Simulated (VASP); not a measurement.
Set up this calculation in VASP 6.6.1, as the native input.

- Task: single point
- Functional: PBEsol
- Potentials or basis: VASP PAW PBE potentials, release 64 (Al, Pt)
- Cutoff: 520 eV
- k mesh: 8 × 8 × 8
- Occupations: gaussian, width 0.1 eV
- Spin: no spin polarisation
- Dipole correction: no
- k mesh for the DOS: 12 × 12 × 12
- Occupations for the DOS: tetrahedron
- Further INCAR settings: ALGO = Fast; EDIFF = 1e-06; NBANDS = 36

Crystal: AlPt.

```
Al Pt
1.0
     4.86850    0.00000    0.00000
     0.00000    4.86850    0.00000
     0.00000    0.00000    4.86850
Al Pt
4 4
Cartesian
  4.1099 4.1099 4.1099
  3.1929 0.7587 1.6756
  1.6756 3.1929 0.7587
  0.7587 1.6756 3.1929
  0.7497 0.7497 0.7497
  1.6846 4.1188 3.1839
  3.1839 1.6846 4.1188
  4.1188 3.1839 1.6846
```

The input as run:

POSCAR

```
AlPt
1.0
    4.8685044081      0.0000000000      0.0000000000
    0.0000000000      4.8685044081      0.0000000000
    0.0000000000      0.0000000000      4.8685044081
Al Pt
4 4
Direct
    0.8441717374      0.8441717374      0.8441717374
    0.6558282626      0.1558282626      0.3441717374
    0.3441717374      0.6558282626      0.1558282626
    0.1558282626      0.3441717374      0.6558282626
    0.1539828110      0.1539828110      0.1539828110
    0.3460171890      0.8460171890      0.6539828110
    0.6539828110      0.3460171890      0.8460171890
    0.8460171890      0.6539828110      0.3460171890
```

INCAR.step1

```
SYSTEM = AlPt
PREC = Accurate ; ENCUT = 520
EDIFF = 1E-6 ; ISMEAR = 0
SIGMA = 0.1 ; LREAL = .False.
LASPH = .True. ; NELM = 80
ALGO = Fast ; ISIF = 2
LWAVE = .False. ; LCHARG = .True.
LMAXMIX = 4 ; GGA = PS
NBANDS = 36
```

KPOINTS.step1

```
regular mesh
0
Gamma
  8 8 8
  0 0 0
```

INCAR.step2

```
SYSTEM = AlPt
PREC = Accurate ; ENCUT = 520
EDIFF = 1E-6 ; ISMEAR = -5
SIGMA = 0.1 ; LREAL = .False.
LASPH = .True. ; NELM = 80
ALGO = Fast ; ISIF = 2
LWAVE = .False. ; LCHARG = .False.
LMAXMIX = 4 ; GGA = PS
LORBIT = 11 ; NBANDS = 36
NEDOS = 1001 ; ICHARG = 11
```

KPOINTS.step2

```
regular mesh
0
Gamma
  12 12 12
  0 0 0
```

Potentials or basis: VASP PAW PBE potentials, release 64 (Al, Pt).

The run is started by

```bash
$ cat potpaw_PBE.64/Al/POTCAR potpaw_PBE.64/Pt/POTCAR > POTCAR
$ cp INCAR.step1 INCAR
$ cp KPOINTS.step1 KPOINTS
$ mpirun -np 1 vasp_std > vasp.out
$ cp INCAR.step2 INCAR
$ cp KPOINTS.step2 KPOINTS
$ mpirun -np 1 vasp_std > vasp.out
```

Results of the run:

```yaml
Valence_electrons_inside_the_program's_atomic_spheres: Al 0.76; Pt 9.53
```

It took 5.6 min on 1 thread of AMD EPYC 7R13 Processor (Zen 3) (shared host), peak memory 0.44 GiB.
